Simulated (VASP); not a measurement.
# Ge4S (Pm-3m) in VASP: further runs

Runs on Ge4S. Level: PBE. Tasks: single point.

All numbers are computed with VASP 6.6.1; they aren't measurements. Logs are shortened: lines on timing, memory, paths and dates and some standing lists are left out, and cuts for length are marked.

### Step 1. The cell of the first run

Symmetry: Pm-3m, No. 221, cubic system. Conventional cell: a = 4.951 Å, b = 4.951 Å, c = 4.951 Å, α = 90.00°, β = 90.00°, γ = 90.00°. Ge (site symmetry 4/mmm) has 2 S at 2.48 Å within 3.3 Å. Within 4.6 Å of Ge (site symmetry m-3m) lie 12 Ge at 3.50 Å and 8 S at 4.29 Å. S (site symmetry m-3m) has 6 Ge at 2.48 Å within 3.3 Å.

### Step 2. Single point, PBE

The input, INCAR:

```
SYSTEM = Ge4S
ALGO = Normal ; EDIFF = 1E-6
ENCUT = 500 ; GGA = PE
GGA_COMPAT = .FALSE. ; ISIF = 2
ISMEAR = 0 ; LASPH = .TRUE.
LCHARG = .TRUE. ; LELF = .TRUE.
LREAL = .FALSE. ; LVHAR = .TRUE.
LWAVE = .FALSE. ; NBANDS = 39
NELM = 120 ; PREC = Accurate
SIGMA = 0.2
```

The input, KPOINTS:

```
k-points
0
G
  4 4 4
  0 0 0
```

The input, POSCAR:

```
Ge4S
1.0
    4.9513868051      0.0000000000      0.0000000000
    0.0000000000      4.9513868051      0.0000000000
    0.0000000000      0.0000000000      4.9513868051
Ge S
4 1
Direct
    0.0000000000      0.5000000000      0.5000000000
    0.5000000000      0.0000000000      0.5000000000
    0.5000000000      0.5000000000      0.0000000000
    0.0000000000      0.0000000000      0.0000000000
    0.5000000000      0.5000000000      0.5000000000
```

Potentials or basis: VASP PAW PBE potentials, release 64 (Ge_d, S).

Started as:

```bash
> cat potpaw_PBE.64/Ge_d/POTCAR potpaw_PBE.64/S/POTCAR > POTCAR
> mpirun -np 1 vasp_std > vasp.out
```

OUTCAR:

```text
SYSTEM = Ge4S
   EDIFF = 1E-6
   ENCUT = 500
   GGA = PE
   ISIF = 2
   ISMEAR = 0
   LASPH = .TRUE.
   LREAL = .FALSE.
   NELM = 120
   PREC = Accurate

 ion  position               nearest neighbor table
   1  0.000  0.500  0.500-   5 2.48   5 2.48
   2  0.500  0.000  0.500-   5 2.48   5 2.48
   3  0.500  0.500  0.000-   5 2.48   5 2.48
   4  0.000  0.000  0.000-
   5  0.500  0.500  0.500-   1 2.48   2 2.48   3 2.48   3 2.48   2 2.48   1 2.48

  LATTYP: Found a simple cubic cell.
 ALAT       =     4.9513868051

  Lattice vectors:

 A1 = (   4.9513868051,   0.0000000000,   0.0000000000)
 A2 = (   0.0000000000,   4.9513868051,   0.0000000000)
 A3 = (   0.0000000000,   0.0000000000,   4.9513868051)

Analysis of symmetry for initial positions (statically):
=====================================================================
 Subroutine PRICEL returns:
 Original cell was already a primitive cell.

 Routine SETGRP: Setting up the symmetry group for a
 simple cubic supercell.

 Subroutine GETGRP returns: Found 48 space group operations
 (whereof 48 operations were pure point group operations)
 out of a pool of 48 trial point group operations.

The static configuration has the point symmetry O_h .

Analysis of symmetry for dynamics (positions and initial velocities):
=====================================================================
 Subroutine PRICEL returns:
 Original cell was already a primitive cell.

 Routine SETGRP: Setting up the symmetry group for a
 simple cubic supercell.

 Subroutine GETGRP returns: Found 48 space group operations
 (whereof 48 operations were pure point group operations)
 out of a pool of 48 trial point group operations.

The dynamic configuration has the point symmetry O_h .

 Subroutine INISYM returns: Found 48 space group operations
 (whereof 48 operations are pure point group operations),
 and found     1 'primitive' translations

----------------------------------------------------------------------------------------

                                     Primitive cell

  volume of cell :     121.3893

  direct lattice vectors                    reciprocal lattice vectors
     4.951386805  0.000000000  0.000000000     0.201963619  0.000000000  0.000000000
     0.000000000  4.951386805  0.000000000     0.000000000  0.201963619  0.000000000
     0.000000000  0.000000000  4.951386805     0.000000000  0.000000000  0.201963619

  length of vectors
     4.951386805  4.951386805  4.951386805     0.201963619  0.201963619  0.201963619
[... 73 lines left out ...]
   LREAL  =      F    real-space projection
   EDIFFG = 0.1E-04   stopping-criterion for IOM
   NSW    =      0    number of steps for IOM
   IBRION =     -1    ionic relax: 0-MD 1-quasi-New 2-CG
   NFREE  =      0    steps in history (QN), initial steepest desc. (CG)
   ISIF   =      2    stress and relaxation
   ISYM   =      2    0-nonsym 1-usesym 2-fastsym
   POTIM  = 0.5000    time-step for ionic-motion
   TEBEG  =    0.0;   TEEND  =   0.0 temperature during run
   PSTRESS=    0.0 pullay stress
   NELECT =      62.0000    total number of electrons
   NUPDOWN=      -1.0000    fix difference up-down
   EMIN   =  10.00;   EMAX   =-10.00  energy-range for DOS
   EFERMI =   0.00;   METHOD = LEGACY
   ISMEAR =     0;   SIGMA  =   0.20  broadening in eV -4-tet -1-fermi 0-gaus
   EFERMI_NEDOS =   21; number of points for ismear=-14 and -15
   IALGO  =     38    algorithm
   IMIX   =      4    mixing-type and parameters
     AMIX     =   0.40;   BMIX     =  1.00
     AMIX_MAG =   1.60;   BMIX_MAG =  1.00
  volume/ion in A,a.u.               =      24.28       163.84
  Fermi-wavevector in a.u.,A,eV,Ry     =   1.308615  2.472924 23.299610  1.712473
  Thomas-Fermi vector in A             =   2.439270
   LORBIT       =      0    0 simple, 1 ext, 2 COOP (PROOUT), +10 PAW based schemes
   GGA     = PE    functional components
   LHFCALC =     F    Hartree Fock is set to
   AEXX    =    0.0000 exact exchange contribution
   IVDW    =     0    specifies the selected vdW correction
   LEPSILON=     F    determine dielectric tensor
   LRPA    =     F    only Hartree local field effects (RPA)
 non-spin polarized calculation
 Gauss-broadening in eV      SIGMA  =   0.20
  energy-cutoff  :      500.00
  volume of cell :      121.39
 maximum number of plane-waves:      3112
   NGX = 19   NGY = 19   NGZ = 19

 number of electron      62.0000104 magnetization

 Free energy of the ion-electron system (eV)
  ---------------------------------------------------
  ext. energy  EPLUGINS =         0.00000000
  ---------------------------------------------------
  free energy    TOTEN  =       -18.99667031 eV

  energy without entropy =      -18.96188465  energy(sigma->0) =      -18.97927748

 E-fermi :   4.1820     XC(G=0):  -9.7601

 val. band max:        4.0475733396   @ k =   0.5000   0.5000   0.0000
 cond. band min:       4.2525133028   @ k =   0.2500   0.0000   0.0000
 fundamental gap:      0.2049399632
 Fermi energy:         4.1820213934

 k-point     1 :       0.0000    0.0000    0.0000
  band No.  band energies     occupation
      1     -20.6720      2.00000
      2     -20.6233      2.00000
      3     -20.6233      2.00000
      4     -20.6185      2.00000
      5     -20.6185      2.00000
      6     -20.6185      2.00000
[... 409 lines left out ...]
     38       8.1372      0.00000
     39       8.1372      0.00000

------------------------ aborting loop because EDIFF is reached ----------------------------------------

  FORCE on cell =-STRESS in cart. coord.  units (eV):
  Direction    XX          YY          ZZ          XY          YZ          ZX
  --------------------------------------------------------------------------------------
  -------------------------------------------------------------------------------------
  Total       -0.0241736     -0.0241736     -0.0241736     -0.0000000     -0.0000000     -0.0000000
  in kB       -0.3190598     -0.3190598     -0.3190598     -0.0000000     -0.0000000     -0.0000000
  external PRESSURE =      -0.3190598 kB  Pullay stress =       0.0000000 kB

 VOLUME and BASIS-vectors are now :
 -----------------------------------------------------------------------------
  energy-cutoff  :      500.00
  volume of cell :      121.39
      direct lattice vectors                 reciprocal lattice vectors
     4.951386805  0.000000000  0.000000000     0.201963619  0.000000000  0.000000000
     0.000000000  4.951386805  0.000000000     0.000000000  0.201963619  0.000000000
     0.000000000  0.000000000  4.951386805     0.000000000  0.000000000  0.201963619

 POSITION                                       TOTAL-FORCE (eV/Angst)
 -----------------------------------------------------------------------------------
      0.00000      2.47569      2.47569         0.000000      0.000000      0.000000
      2.47569      0.00000      2.47569         0.000000      0.000000      0.000000
      2.47569      2.47569      0.00000         0.000000      0.000000      0.000000
      0.00000      0.00000      0.00000         0.000000      0.000000      0.000000
      2.47569      2.47569      2.47569         0.000000      0.000000      0.000000
 -----------------------------------------------------------------------------------
    total drift:                                0.000000      0.000000      0.000000

  FREE ENERGIE OF THE ION-ELECTRON SYSTEM (eV)
  ---------------------------------------------------
  free  energy   TOTEN  =       -18.9966703116 eV

  energy  without entropy=      -18.9618846462  energy(sigma->0) =      -18.97927748
```

OSZICAR:

```text
N       E                     dE             d eps       ncg     rms          rms(c)
DAV:   1     0.626218581734E+03    0.62622E+03   -0.29923E+04   929   0.383E+03
DAV:   2     0.933991450655E+02   -0.53282E+03   -0.51558E+03   780   0.937E+02
DAV:   3    -0.118522866908E+02   -0.10525E+03   -0.10181E+03   907   0.215E+02
DAV:   4    -0.191103065587E+02   -0.72580E+01   -0.71965E+01   878   0.636E+01
DAV:   5    -0.193320431699E+02   -0.22174E+00   -0.22163E+00   927   0.120E+01    0.108E+01
DAV:   6    -0.189953766099E+02    0.33667E+00   -0.76389E-01   975   0.464E+00    0.680E+00
DAV:   7    -0.190050664198E+02   -0.96898E-02   -0.41571E-01   988   0.259E+00    0.130E+00
DAV:   8    -0.189981382557E+02    0.69282E-02   -0.11717E-01   903   0.175E+00    0.642E-01
DAV:   9    -0.189970182387E+02    0.11200E-02   -0.23065E-02   896   0.698E-01    0.243E-01
DAV:  10    -0.189965768053E+02    0.44143E-03   -0.33088E-03   983   0.414E-01    0.655E-02
DAV:  11    -0.189966802819E+02   -0.10348E-03   -0.70126E-04   966   0.120E-01    0.416E-02
DAV:  12    -0.189966937751E+02   -0.13493E-04   -0.39099E-04   897   0.104E-01    0.365E-02
DAV:  13    -0.189966694628E+02    0.24312E-04   -0.11773E-04   882   0.664E-02    0.123E-02
DAV:  14    -0.189966705713E+02   -0.11085E-05   -0.18565E-05   766   0.186E-02    0.458E-03
DAV:  15    -0.189966703116E+02    0.25968E-06   -0.83710E-07   563   0.702E-03
   1 F= -.18996670E+02 E0= -.18979277E+02  d E =-.347857E-01
```

Wall time 45 s (1 thread of Intel Xeon (Emerald Rapids), shared host); peak memory 0.21 GiB.

What came out:

```yaml
Free_energy: -18.9967 eV
Pressure: 0.0 GPa
Band_gap_on_the_k_mesh: zero (bands 31 and 32 overlap by 0.35 eV)
```

Levels at points of the mesh, in eV from the Fermi level:
| k point | band 29 | band 30 | band 31 | band 32 | band 33 | band 34 |
| --- | --- | --- | --- | --- | --- | --- |
| (0.00, 0.00, 0.00) | -0.65 | -0.65 | -0.65 | 1.60 | 1.60 | 1.60 |
| (0.50, 0.00, 0.00) | -1.26 | -0.54 | 0.22 | 0.82 | 1.27 | 1.27 |
| (0.50, 0.50, 0.00) | -1.29 | -0.35 | -0.35 | -0.13 | -0.13 | 0.46 |
| (0.50, 0.50, 0.50) | -0.32 | -0.32 | -0.32 | 1.64 | 1.64 | 2.45 |

### Step 3. Single point, PBE

This run uses another cell than the first one, of 24.60 Å³/atom.

The input, INCAR:

```
SYSTEM = Ge4S
PREC = Accurate
ENCUT = 500
EDIFF = 1E-6
ISMEAR = 0
SIGMA = 0.2
LREAL = .FALSE.
LASPH = .TRUE.
NELM = 120
ALGO = Normal
ISIF = 2
LWAVE = .FALSE.
LCHARG = .TRUE.
GGA = PE
LELF = .TRUE.
LVHAR = .TRUE.
NBANDS = 39
GGA_COMPAT = .FALSE.
```

The input, KPOINTS:

```
Automatic mesh
0
G
  4 4 4
  0 0 0
```

The input, POSCAR:

```
Ge4S
1.0
    4.9733385509      0.0000000000      0.0000000000
    0.0000000000      4.9733385509      0.0000000000
    0.0000000000      0.0000000000      4.9733385509
Ge S
4 1
Direct
    0.5000000000      0.5000000000      0.5000000000
    0.0000000000      0.5000000000      0.5000000000
    0.5000000000      0.0000000000      0.5000000000
    0.5000000000      0.5000000000      0.0000000000
    0.0000000000      0.0000000000      0.0000000000
```

Potentials or basis: VASP PAW PBE potentials, release 64 (Ge_d, S).

Started as:

```bash
> cat potpaw_PBE.64/Ge_d/POTCAR potpaw_PBE.64/S/POTCAR > POTCAR
> mpirun -np 1 vasp_std > vasp.out
```

Run time: 83 s. Hardware: 1 thread of Intel Xeon 8481C, shared host; peak memory 0.21 GiB.

It converged, with:

```yaml
Free_energy: -18.4316 eV
Pressure: 0.6 GPa
Band_gap_on_the_k_mesh: zero (bands 31 and 32 overlap by 1.01 eV)
```

Levels at points of the mesh, in eV from the Fermi level:
```
           k point  band 27  band 28  band 29  band 30  band 31  band 32  band 33  band 34  band 35  band 36
(0.00, 0.00, 0.00)    -4.95    -3.23    -1.72    -1.72    -1.72     1.33     1.33     1.33     2.79     2.79
(0.50, 0.00, 0.00)    -4.45    -2.36    -2.36    -1.25     0.11     0.16     0.99     0.99     1.44     1.44
(0.50, 0.50, 0.00)    -2.25    -2.25    -2.13    -1.80    -0.22    -0.22     1.23     1.23     1.71     3.49
(0.50, 0.50, 0.50)    -3.86    -3.86     0.78     0.78     0.78     1.80     1.80     3.02     3.02     3.02
```

### Step 4. Single point, PBE

This run uses another cell than the first one, of 24.90 Å³/atom.

The input, INCAR:

```
SYSTEM = Ge4S
PREC = Accurate ; ENCUT = 500
EDIFF = 1E-6 ; ISMEAR = 0
SIGMA = 0.2 ; LREAL = .FALSE.
LASPH = .TRUE. ; NELM = 120
ALGO = Normal ; ISIF = 2
LWAVE = .FALSE. ; LCHARG = .FALSE.
GGA = PE ; NBANDS = 39
GGA_COMPAT = .FALSE.
```

KPOINTS is that of step 3.

The input, POSCAR:

```
Ge4S
1.0
    4.9934790079      0.0000000000      0.0000000000
    0.0000000000      4.9934790079      0.0000000000
    0.0000000000      0.0000000000      4.9934790079
Ge S
4 1
Direct
    0.0000000000      0.0000000000      0.0000000000
    0.5000000000      0.0000000000      0.0000000000
    0.0000000000      0.5000000000      0.0000000000
    0.0000000000      0.0000000000      0.5000000000
    0.5000000000      0.5000000000      0.5000000000
```

Started as:

```bash
> cat potpaw_PBE.64/Ge_d/POTCAR potpaw_PBE.64/S/POTCAR > POTCAR
> mpirun -np 1 vasp_std > vasp.out
```

Run time: 26 s. Hardware: 1 thread of Intel Xeon 8481C, shared host; peak memory 0.22 GiB.

It converged, with:

- Free energy: -18.4357 eV
- Pressure: 0.0 GPa
- Band gap on the k mesh: zero (bands 31 and 32 overlap by 0.98 eV)

Levels at points of the mesh, in eV from the Fermi level:
```tsv
k point	band 28	band 29	band 30	band 31	band 32	band 33	band 34	band 35
(0.00, 0.00, 0.00)	-3.28	-1.69	-1.69	-1.69	1.32	1.32	1.32	2.75
(0.50, 0.00, 0.00)	-2.31	-2.31	-1.24	0.13	0.14	0.98	0.98	1.43
(0.50, 0.50, 0.00)	-2.22	-2.10	-1.77	-0.20	-0.20	1.20	1.20	1.69
(0.50, 0.50, 0.50)	-3.80	0.77	0.77	0.77	1.78	1.78	2.97	2.97
```

### Step 5. Summary

| cell | gap on the mesh (eV) | pressure (GPa) |
| --- | --- | --- |
| a = 4.951 Å, 5 atoms, atomic positions A | none | 0.0 |
| a = 4.973 Å, 5 atoms, atomic positions B | none | 0.6 |
| a = 4.993 Å, 5 atoms, atomic positions B | none | 0.0 |

Alike in all rows: task single point; level PBE; potentials or basis VASP PAW PBE potentials, release 64 (Ge_d, S); no spin polarisation; k mesh 4 × 4 × 4; cutoff (eV) 500; smearing gaussian 0.2 eV.

Total energies depend on the potentials used, so only differences within one code and one set of settings carry meaning.

The gap in the log of VASP goes by the Fermi energy; the results here count the filled bands.